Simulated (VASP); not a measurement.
# Sn (Pm-3m) in VASP: single point with LDA

Aim: the single point of Sn with LDA.

Everything below comes from runs of VASP 6.6.1. Logs are shortened: lines on timing, memory, paths and dates and some standing lists are left out, and cuts for length are marked.

**1. The cell of the first run**

Symmetry: Pm-3m, No. 221, cubic system. Conventional cell: a = 3.967 Å, b = 3.967 Å, c = 3.967 Å, α = 90.00°, β = 90.00°, γ = 90.00°. Within 5.2 Å of Sn (site symmetry m-3m) lie 6 Sn at 3.97 Å.

This isn't the form of Sn at room conditions, which is tetragonal (white tin).

**2. Single point, LDA**

The input, INCAR:

```
SYSTEM = Sn
ALGO = Normal ; EDIFF = 1E-6
ENCUT = 500 ; GGA = CA
GGA_COMPAT = .FALSE. ; ISIF = 2
ISMEAR = 1 ; LASPH = .TRUE.
LCHARG = .TRUE. ; LELF = .TRUE.
LREAL = .FALSE. ; LVHAR = .TRUE.
LWAVE = .FALSE. ; NBANDS = 13
NELM = 120 ; PREC = Accurate
SIGMA = 0.15
```

The input, KPOINTS:

```
k-points
0
G
  6 6 6
  0 0 0
```

The input, POSCAR:

```
Sn
1.0
    3.9670000000      0.0000000000      0.0000000000
    0.0000000000      3.9670000000      0.0000000000
    0.0000000000      0.0000000000      3.9670000000
Sn
1
Direct
    0.0000000000      0.0000000000      0.0000000000
```

Potentials or basis: VASP PAW LDA potentials, release 64 (Sn_d).

Run with:

```console
$ cat potpaw_LDA.64/Sn_d/POTCAR > POTCAR
$ mpirun -np 1 vasp_std > vasp.out
```

OUTCAR:

```text
SYSTEM = Sn
   EDIFF = 1E-6
   ENCUT = 500
   GGA = CA
   ISIF = 2
   ISMEAR = 1
   LASPH = .TRUE.
   LREAL = .FALSE.
   NELM = 120
   PREC = Accurate

 ion  position               nearest neighbor table
   1  0.000  0.000  0.000-

  LATTYP: Found a simple cubic cell.
 ALAT       =     3.9670000000

  Lattice vectors:

 A1 = (   3.9670000000,   0.0000000000,   0.0000000000)
 A2 = (   0.0000000000,   3.9670000000,   0.0000000000)
 A3 = (   0.0000000000,   0.0000000000,   3.9670000000)

Analysis of symmetry for initial positions (statically):
=====================================================================
 Subroutine PRICEL returns:
 Original cell was already a primitive cell.

 Routine SETGRP: Setting up the symmetry group for a
 simple cubic supercell.

 Subroutine GETGRP returns: Found 48 space group operations
 (whereof 48 operations were pure point group operations)
 out of a pool of 48 trial point group operations.

The static configuration has the point symmetry O_h .

Analysis of symmetry for dynamics (positions and initial velocities):
=====================================================================
 Subroutine PRICEL returns:
 Original cell was already a primitive cell.

 Routine SETGRP: Setting up the symmetry group for a
 simple cubic supercell.

 Subroutine GETGRP returns: Found 48 space group operations
 (whereof 48 operations were pure point group operations)
 out of a pool of 48 trial point group operations.

The dynamic configuration has the point symmetry O_h .

 Subroutine INISYM returns: Found 48 space group operations
 (whereof 48 operations are pure point group operations),
 and found     1 'primitive' translations

----------------------------------------------------------------------------------------

                                     Primitive cell

  volume of cell :      62.4290

  direct lattice vectors                    reciprocal lattice vectors
     3.967000000  0.000000000  0.000000000     0.252079657  0.000000000  0.000000000
     0.000000000  3.967000000  0.000000000     0.000000000  0.252079657  0.000000000
     0.000000000  0.000000000  3.967000000     0.000000000  0.000000000  0.252079657

  length of vectors
     3.967000000  3.967000000  3.967000000     0.252079657  0.252079657  0.252079657

  position of ions in fractional coordinates (direct lattice)
     0.000000000  0.000000000  0.000000000

  ion indices of the primitive-cell ions
   primitive index   ion index
[... 75 lines left out ...]
   ISYM   =      2    0-nonsym 1-usesym 2-fastsym
   POTIM  = 0.5000    time-step for ionic-motion
   TEBEG  =    0.0;   TEEND  =   0.0 temperature during run
   PSTRESS=    0.0 pullay stress
   NELECT =      14.0000    total number of electrons
   NUPDOWN=      -1.0000    fix difference up-down
   EMIN   =  10.00;   EMAX   =-10.00  energy-range for DOS
   EFERMI =   0.00;   METHOD = LEGACY
   ISMEAR =     1;   SIGMA  =   0.15  broadening in eV -4-tet -1-fermi 0-gaus
   EFERMI_NEDOS =   21; number of points for ismear=-14 and -15
   IALGO  =     38    algorithm
   IMIX   =      4    mixing-type and parameters
     AMIX     =   0.40;   BMIX     =  1.00
     AMIX_MAG =   1.60;   BMIX_MAG =  1.00
  volume/ion in A,a.u.               =      62.43       421.29
  Fermi-wavevector in a.u.,A,eV,Ry     =   0.994616  1.879551 13.459705  0.989260
  Thomas-Fermi vector in A             =   2.126579
   LORBIT       =      0    0 simple, 1 ext, 2 COOP (PROOUT), +10 PAW based schemes
   GGA     = CA    functional components
   LHFCALC =     F    Hartree Fock is set to
   AEXX    =    0.0000 exact exchange contribution
   IVDW    =     0    specifies the selected vdW correction
   LEPSILON=     F    determine dielectric tensor
   LRPA    =     F    only Hartree local field effects (RPA)
 non-spin polarized calculation
 Methfessel and Paxton  Order N= 1 SIGMA  =   0.15
  energy-cutoff  :      500.00
  volume of cell :       62.43
 maximum number of plane-waves:      1622
 NGX is ok and might be reduce to    30
   NGX = 15   NGY = 15   NGZ = 15

 number of electron      14.0000006 magnetization

 Free energy of the ion-electron system (eV)
  ---------------------------------------------------
  ext. energy  EPLUGINS =         0.00000000
  ---------------------------------------------------
  free energy    TOTEN  =        -2.78961531 eV

  energy without entropy =       -2.78626835  energy(sigma->0) =       -2.78849966

 E-fermi :   0.7358     XC(G=0):  -7.1517

 val. band max:        0.6490301298   @ k =   0.5000   0.5000   0.3333
 cond. band min:       0.7477667482   @ k =   0.3333   0.3333   0.1667
 fundamental gap:      0.0987366184
 Fermi energy:         0.7358362511

 k-point     1 :       0.0000    0.0000    0.0000
  band No.  band energies     occupation
      1     -20.7309      2.00000
      2     -20.7309      2.00000
      3     -20.7033      2.00000
      4     -20.7033      2.00000
      5     -20.7033      2.00000
      6      -6.7133      2.00000
      7       3.3212     -0.00000
      8       3.3212     -0.00000
      9       3.3212     -0.00000
     10       5.8626      0.00000
     11       7.2543      0.00000
     12       7.2543      0.00000
     13      14.6520      0.00000
[... 290 lines left out ...]
  band No.  band energies     occupation
      1     -20.7168      2.00000
      2     -20.7168      2.00000
      3     -20.7168      2.00000
      4     -20.6904      2.00000
      5     -20.6904      2.00000
      6      -4.2336      2.00000
      7       0.9118     -0.07004
      8       0.9118     -0.07004
      9       0.9118     -0.07004
     10       6.0319      0.00000
     11       6.0319      0.00000
     12       6.0319      0.00000
     13       7.6588      0.00000

------------------------ aborting loop because EDIFF is reached ----------------------------------------

  FORCE on cell =-STRESS in cart. coord.  units (eV):
  Direction    XX          YY          ZZ          XY          YZ          ZX
  --------------------------------------------------------------------------------------
  -------------------------------------------------------------------------------------
  Total       -2.6008518     -2.6008518     -2.6008518      0.0000000     -0.0000000     -0.0000000
  in kB      -66.7482048    -66.7482048    -66.7482048      0.0000000     -0.0000000     -0.0000000
  external PRESSURE =     -66.7482048 kB  Pullay stress =       0.0000000 kB

 VOLUME and BASIS-vectors are now :
 -----------------------------------------------------------------------------
  energy-cutoff  :      500.00
  volume of cell :       62.43
      direct lattice vectors                 reciprocal lattice vectors
     3.967000000  0.000000000  0.000000000     0.252079657  0.000000000  0.000000000
     0.000000000  3.967000000  0.000000000     0.000000000  0.252079657  0.000000000
     0.000000000  0.000000000  3.967000000     0.000000000  0.000000000  0.252079657

 POSITION                                       TOTAL-FORCE (eV/Angst)
 -----------------------------------------------------------------------------------
      0.00000      0.00000      0.00000         0.000000      0.000000      0.000000
 -----------------------------------------------------------------------------------
    total drift:                                0.000000      0.000000     -0.000000

  FREE ENERGIE OF THE ION-ELECTRON SYSTEM (eV)
  ---------------------------------------------------
  free  energy   TOTEN  =        -2.7896153137 eV

  energy  without entropy=       -2.7862683499  energy(sigma->0) =       -2.78849966
```

OSZICAR:

```text
N       E                     dE             d eps       ncg     rms          rms(c)
DAV:   1     0.782186357167E+02    0.78219E+02   -0.69870E+03   525   0.115E+03
DAV:   2     0.351251275417E+01   -0.74706E+02   -0.73481E+02   550   0.284E+02
DAV:   3    -0.261813999738E+01   -0.61307E+01   -0.61100E+01   600   0.780E+01
DAV:   4    -0.279752894629E+01   -0.17939E+00   -0.17935E+00   634   0.141E+01
DAV:   5    -0.280591659753E+01   -0.83877E-02   -0.83874E-02   711   0.283E+00    0.596E-01
DAV:   6    -0.279383847273E+01    0.12078E-01   -0.13102E-02   635   0.132E+00    0.353E-01
DAV:   7    -0.278968870289E+01    0.41498E-02   -0.11404E-02   605   0.933E-01    0.633E-02
DAV:   8    -0.278960291458E+01    0.85788E-04   -0.97526E-04   659   0.488E-01    0.331E-02
DAV:   9    -0.278961553523E+01   -0.12621E-04   -0.29145E-05   641   0.625E-02    0.688E-03
DAV:  10    -0.278961531375E+01    0.22148E-06   -0.72311E-06   595   0.436E-02
   1 F= -.27896153E+01 E0= -.27884997E+01  d E =-.334696E-02
```

stdout:

```text
POSCAR found type information on POSCAR Sn
 POSCAR found :  1 types and       1 ions
 scaLAPACK will be used
 LDA part: xc-table for (Slater(with rela. corr.)+CA(PZ))
 , standard interpolation
 POSCAR, INCAR and KPOINTS ok, starting setup
 FFT: planning ... GRIDC
 FFT: planning ... GRID_SOFT
 FFT: planning ... GRID
 WAVECAR not read
 entering main loop
```

Run time: 9.5 s. Hardware: 1 thread of Intel Xeon Platinum 8259CL at 2.50GHz (Skylake/Cascade Lake), shared host; peak memory 0.15 GiB.

Results:

| Item | Value |
| --- | --- |
| Free energy | -2.7896 eV |
| Pressure | -6.7 GPa |
| Band gap on the k mesh | zero (bands 7 and 8 overlap by 3.27 eV) |

Levels at points of the mesh, in eV from the Fermi level:
```tsv
k point	band 4	band 5	band 6	band 7	band 8	band 9	band 10	band 11
(0.00, 0.00, 0.00)	-21.44	-21.44	-7.45	2.59	2.59	2.59	5.13	6.52
(0.50, 0.00, 0.00)	-21.44	-21.44	-6.60	-1.66	3.31	3.31	7.34	7.83
(0.50, 0.50, 0.00)	-21.45	-21.43	-5.77	-0.68	-0.68	3.69	3.97	9.09
(0.50, 0.50, 0.50)	-21.43	-21.43	-4.97	0.18	0.18	0.18	5.30	5.30
```

Caveat: the cell stands under tension; spin-orbit coupling is left out, which moves the levels of the heavy elements.

The gap in the log of VASP goes by the Fermi energy; the results here count the filled bands.